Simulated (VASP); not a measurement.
# Be (Fd-3m) in VASP: further runs

Be is run at these levels: PBE; tasks: single point.

Everything below comes from runs of VASP 6.6.1. Logs are shortened: lines on timing, memory, paths and dates and some standing lists are left out, and cuts for length are marked.

### Step 1. The cell of the first run

It takes space group Fd-3m (No. 227, cubic). The conventional cell has a = 4.897 Å, b = 4.897 Å, c = 4.897 Å, α = 90.00°, β = 90.00°, γ = 90.00°. Within 2.8 Å of Be (site symmetry -43m) lie 4 Be at 2.12 Å.

This isn't the form of Be at room conditions, which is hcp.

### Step 2. Single point, PBE

Contents of INCAR:

```
SYSTEM = Be
  ALGO = Normal
  EDIFF = 1E-6
  ENCUT = 600
  GGA = PE
  GGA_COMPAT = .FALSE.
  ISIF = 2
  ISMEAR = 1
  LASPH = .TRUE.
  LCHARG = .TRUE.
  LELF = .TRUE.
  LREAL = .FALSE.
  LVHAR = .TRUE.
  LWAVE = .FALSE.
  NBANDS = 9
  NELM = 120
  PREC = Accurate
  SIGMA = 0.2
```

Contents of KPOINTS:

```
k-points
0
G
  13 13 13
  0 0 0
```

Contents of POSCAR:

```
Be
1.0
    0.0000000000      2.4484684234      2.4484684234
    2.4484684234      0.0000000000      2.4484684234
    2.4484684234      2.4484684234      0.0000000000
Be
2
Direct
    0.0000000000      0.0000000000      0.0000000000
    0.2500000000      0.2500000000      0.2500000000
```

Potentials or basis: VASP PAW PBE potentials, release 64 (Be).

Command:

```bash
cat potpaw_PBE.64/Be/POTCAR > POTCAR
mpirun -np 1 vasp_std > vasp.out
```

OUTCAR:

```text
SYSTEM = Be
   EDIFF = 1E-6
   ENCUT = 600
   GGA = PE
   ISIF = 2
   ISMEAR = 1
   LASPH = .TRUE.
   LREAL = .FALSE.
   NELM = 120
   PREC = Accurate

 ion  position               nearest neighbor table
   1  0.000  0.000  0.000-   2 2.12   2 2.12   2 2.12   2 2.12
   2  0.250  0.250  0.250-   1 2.12   1 2.12   1 2.12   1 2.12

  LATTYP: Found a face centered cubic cell.
 ALAT       =     4.8969368468

  Lattice vectors:

 A1 = (   0.0000000000,   2.4484684234,   2.4484684234)
 A2 = (   2.4484684234,   0.0000000000,   2.4484684234)
 A3 = (   2.4484684234,   2.4484684234,   0.0000000000)

Analysis of symmetry for initial positions (statically):
=====================================================================
 Subroutine PRICEL returns:
 Original cell was already a primitive cell.

 Routine SETGRP: Setting up the symmetry group for a
 face centered cubic supercell.

 Subroutine GETGRP returns: Found 48 space group operations
 (whereof 24 operations were pure point group operations)
 out of a pool of 48 trial point group operations.

The static configuration has the point symmetry T_d .
 The point group associated with its full space group is O_h .

Analysis of symmetry for dynamics (positions and initial velocities):
=====================================================================
 Subroutine PRICEL returns:
 Original cell was already a primitive cell.

 Routine SETGRP: Setting up the symmetry group for a
 face centered cubic supercell.

 Subroutine GETGRP returns: Found 48 space group operations
 (whereof 24 operations were pure point group operations)
 out of a pool of 48 trial point group operations.

The dynamic configuration has the point symmetry T_d .
 The point group associated with its full space group is O_h .

 Subroutine INISYM returns: Found 48 space group operations
 (whereof 24 operations are pure point group operations),
 and found     1 'primitive' translations

----------------------------------------------------------------------------------------

                                     Primitive cell

  volume of cell :      29.3571

  direct lattice vectors                    reciprocal lattice vectors
     0.000000000  2.448468423  2.448468423    -0.204209291  0.204209291  0.204209291
     2.448468423  0.000000000  2.448468423     0.204209291 -0.204209291  0.204209291
     2.448468423  2.448468423  0.000000000     0.204209291  0.204209291 -0.204209291

  length of vectors
     3.462657251  3.462657251  3.462657251     0.353700867  0.353700867  0.353700867

  position of ions in fractional coordinates (direct lattice)
     0.000000000  0.000000000  0.000000000
     0.250000000  0.250000000  0.250000000

  ion indices of the primitive-cell ions
   primitive index   ion index
                 1           1
                 2           2

----------------------------------------------------------------------------------------

 KPOINTS: k-points

Automatic generation of k-mesh.
 Grid dimensions read from file:
 generate k-points for:   13   13   13

 Generating k-lattice:

  Cartesian coordinates                     Fractional coordinates (reciprocal lattice)
    -0.015708407  0.015708407  0.015708407     0.076923077  0.000000000  0.000000000
     0.015708407 -0.015708407  0.015708407     0.000000000  0.076923077  0.000000000
     0.015708407  0.015708407 -0.015708407     0.000000000  0.000000000  0.076923077

  Length of vectors
     0.027207759  0.027207759  0.027207759

  Shift w.r.t. Gamma in fractional coordinates (k-lattice)
     0.000000000  0.000000000  0.000000000

 Subroutine IBZKPT returns following result:
 ===========================================

 Found     84 irreducible k-points:

 Following reciprocal coordinates:
            Coordinates               Weight
  0.000000  0.000000  0.000000      1.000000
  0.076923  0.000000  0.000000      8.000000
  0.153846  0.000000  0.000000      8.000000
  0.230769  0.000000  0.000000      8.000000
  0.307692  0.000000  0.000000      8.000000
  0.384615  0.000000  0.000000      8.000000
[... 16 lines left out ...]
  0.384615  0.153846  0.000000     24.000000
  0.461538  0.153846  0.000000     24.000000
 [... further k-points ...]
   k-points           NKPTS =     84   k-points in BZ     NKDIM =     84   number of bands    NBANDS=      9
   number of dos      NEDOS =    301   number of ions     NIONS =      2
   total plane-waves  NPLWV =  21952
   dimension x,y,z NGX =    28 NGY =   28 NGZ =   28
   dimension x,y,z NGXF=    56 NGYF=   56 NGZF=   56
   ions per type =               2
   NGX,Y,Z   is equivalent  to a cutoff of  13.44, 13.44, 13.44 a.u.
   NGXF,Y,Z  is equivalent  to a cutoff of  26.89, 26.89, 26.89 a.u.
 SYSTEM =  Be
   PREC   = accura    normal or accurate (medium, high low for compatibility)
   ISTART =      0    job   : 0-new  1-cont  2-samecut
   ICHARG =      2    charge: 1-file 2-atom 10-const
   ISPIN  =      1    spin polarized calculation?
   LNONCOLLINEAR =      F non collinear calculations
   LSORBIT =      F    spin-orbit coupling
   LASPH  =      T    aspherical Exc in radial PAW
   ENCUT  =  600.0 eV  44.10 Ry    6.64 a.u.   6.92  6.92  6.92*2*pi/ulx,y,z
   NELM   =    120;   NELMIN=  2; NELMDL= -5     # of ELM steps
   EDIFF  = 0.1E-05   stopping-criterion for ELM
   LREAL  =      F    real-space projection
   EDIFFG = 0.1E-04   stopping-criterion for IOM
   NSW    =      0    number of steps for IOM
   IBRION =     -1    ionic relax: 0-MD 1-quasi-New 2-CG
   NFREE  =      0    steps in history (QN), initial steepest desc. (CG)
   ISIF   =      2    stress and relaxation
   ISYM   =      2    0-nonsym 1-usesym 2-fastsym
   POTIM  = 0.5000    time-step for ionic-motion
   TEBEG  =    0.0;   TEEND  =   0.0 temperature during run
   PSTRESS=    0.0 pullay stress
   NELECT =       4.0000    total number of electrons
   NUPDOWN=      -1.0000    fix difference up-down
   EMIN   =  10.00;   EMAX   =-10.00  energy-range for DOS
   EFERMI =   0.00;   METHOD = LEGACY
   ISMEAR =     1;   SIGMA  =   0.20  broadening in eV -4-tet -1-fermi 0-gaus
   EFERMI_NEDOS =   21; number of points for ismear=-14 and -15
   IALGO  =     38    algorithm
   IMIX   =      4    mixing-type and parameters
     AMIX     =   0.40;   BMIX     =  1.00
     AMIX_MAG =   1.60;   BMIX_MAG =  1.00
  volume/ion in A,a.u.               =      14.68        99.06
  Fermi-wavevector in a.u.,A,eV,Ry     =   0.842410  1.591925  9.655443  0.709655
  Thomas-Fermi vector in A             =   1.957112
   LORBIT       =      0    0 simple, 1 ext, 2 COOP (PROOUT), +10 PAW based schemes
   GGA     = PE    functional components
   LHFCALC =     F    Hartree Fock is set to
   AEXX    =    0.0000 exact exchange contribution
   IVDW    =     0    specifies the selected vdW correction
   LEPSILON=     F    determine dielectric tensor
   LRPA    =     F    only Hartree local field effects (RPA)
 non-spin polarized calculation
 Methfessel and Paxton  Order N= 1 SIGMA  =   0.20
  energy-cutoff  :      600.00
  volume of cell :       29.36
 maximum number of plane-waves:       992
   NGX = 13   NGY = 13   NGZ = 13

 number of electron       4.0000000 magnetization

 Free energy of the ion-electron system (eV)
  ---------------------------------------------------
  ext. energy  EPLUGINS =         0.00000000
  ---------------------------------------------------
  free energy    TOTEN  =        -4.26681182 eV

  energy without entropy =       -4.26822027  energy(sigma->0) =       -4.26728130

 E-fermi :   1.7476     XC(G=0):  -8.5483

 val. band max:        1.6619750100   @ k =   0.4615   0.3846   0.0769
 cond. band min:       1.7565562916   @ k =  -0.4615   0.3846   0.1538
 fundamental gap:      0.0945812816
 Fermi energy:         1.7475582557

 k-point     1 :       0.0000    0.0000    0.0000
  band No.  band energies     occupation
      1      -5.5064      2.00000
      2       6.5501      0.00000
      3       6.5501      0.00000
      4       6.5501      0.00000
      5       9.0825      0.00000
      6       9.0825      0.00000
      7       9.0825      0.00000
      8      15.7997      0.00000
      9      16.1580      0.00000

 k-point     2 :       0.0769    0.0000    0.0000
  band No.  band energies     occupation
      1      -5.4173      2.00000
      2       5.8252      0.00000
      3       6.3476      0.00000
      4       6.3476      0.00000
      5       9.3462      0.00000
      6       9.3462      0.00000
      7       9.6082      0.00000
      8      15.5845      0.00000
      9      16.3395      0.00000

 k-point     3 :       0.1538    0.0000    0.0000
  band No.  band energies     occupation
      1      -5.1503      2.00000
      2       4.4357     -0.00000
      3       5.9297      0.00000
      4       5.9297      0.00000
      5       9.8856      0.00000
      6       9.8856      0.00000
      7      10.4343      0.00000
      8      15.1118      0.00000
      9      16.2436      0.00000

 k-point     4 :       0.2308    0.0000    0.0000
  band No.  band energies     occupation
      1      -4.7065      2.00000
      2       2.9227     -0.00000
      3       5.5112     -0.00000
      4       5.5112     -0.00000
      5      10.3148      0.00000
      6      10.3148      0.00000
      7      11.1166      0.00000
      8      14.6069      0.00000
      9      16.0340      0.00000
[... 205 lines left out ...]
 k-point    22 :       0.3077    0.1538    0.0000
  band No.  band energies     occupation
      1      -4.2047      2.00000
      2       2.5880     -0.00000
      3       4.1896     -0.00000
      4       4.8557     -0.00000
      5       9.1703      0.00000
      6      11.5859      0.00000
      7      12.1880      0.00000
      8      12.7337      0.00000
      9      17.3753      0.00000

 k-point    23 :       0.3846    0.1538    0.0000
  band No.  band energies     occupation
      1      -3.5307      2.00000
      2       1.2026      2.00080
      3       4.0315     -0.00000
      4       4.3577     -0.00000
      5       9.3202      0.00000
      6      12.0256      0.00000
      7      12.1148      0.00000
      8      13.3246      0.00000
      9      17.1194      0.00000

 k-point    24 :       0.4615    0.1538    0.0000
  band No.  band energies     occupation
      1      -2.6894      2.00000
      2      -0.1104      2.00000
      3       3.9059     -0.00000
      4       4.0330     -0.00000
      5       9.3668      0.00000
      6      11.8362      0.00000
      7      12.6631      0.00000
      8      13.9746      0.00000
      9      16.9000      0.00000

 [... further k-points ...]

------------------------ aborting loop because EDIFF is reached ----------------------------------------

  FORCE on cell =-STRESS in cart. coord.  units (eV):
  Direction    XX          YY          ZZ          XY          YZ          ZX
  --------------------------------------------------------------------------------------
  -------------------------------------------------------------------------------------
  Total       -0.0027551     -0.0027551     -0.0027551     -0.0000000     -0.0000000      0.0000000
  in kB       -0.1503590     -0.1503590     -0.1503590     -0.0000000     -0.0000000      0.0000000
  external PRESSURE =      -0.1503590 kB  Pullay stress =       0.0000000 kB

 VOLUME and BASIS-vectors are now :
 -----------------------------------------------------------------------------
  energy-cutoff  :      600.00
  volume of cell :       29.36
      direct lattice vectors                 reciprocal lattice vectors
     0.000000000  2.448468423  2.448468423    -0.204209291  0.204209291  0.204209291
     2.448468423  0.000000000  2.448468423     0.204209291 -0.204209291  0.204209291
     2.448468423  2.448468423  0.000000000     0.204209291  0.204209291 -0.204209291

 POSITION                                       TOTAL-FORCE (eV/Angst)
 -----------------------------------------------------------------------------------
      0.00000      0.00000      0.00000         0.000000      0.000000      0.000000
      1.22423      1.22423      1.22423        -0.000000     -0.000000     -0.000000
 -----------------------------------------------------------------------------------
    total drift:                                0.000000      0.000000     -0.000000

  FREE ENERGIE OF THE ION-ELECTRON SYSTEM (eV)
  ---------------------------------------------------
  free  energy   TOTEN  =        -4.2668118152 eV

  energy  without entropy=       -4.2682202663  energy(sigma->0) =       -4.26728130
```

Wall time 17 s (1 thread of Intel Xeon 8481C, shared host); peak memory 0.16 GiB.

What came out:

```yaml
Free_energy: -4.2668 eV
Pressure: 0.0 GPa
Band_gap_on_the_k_mesh: zero (bands 2 and 3 overlap by 6.10 eV)
```

(Continued in part 2 of 2.)

The gap in the log of VASP goes by the Fermi energy; the results here count the filled bands.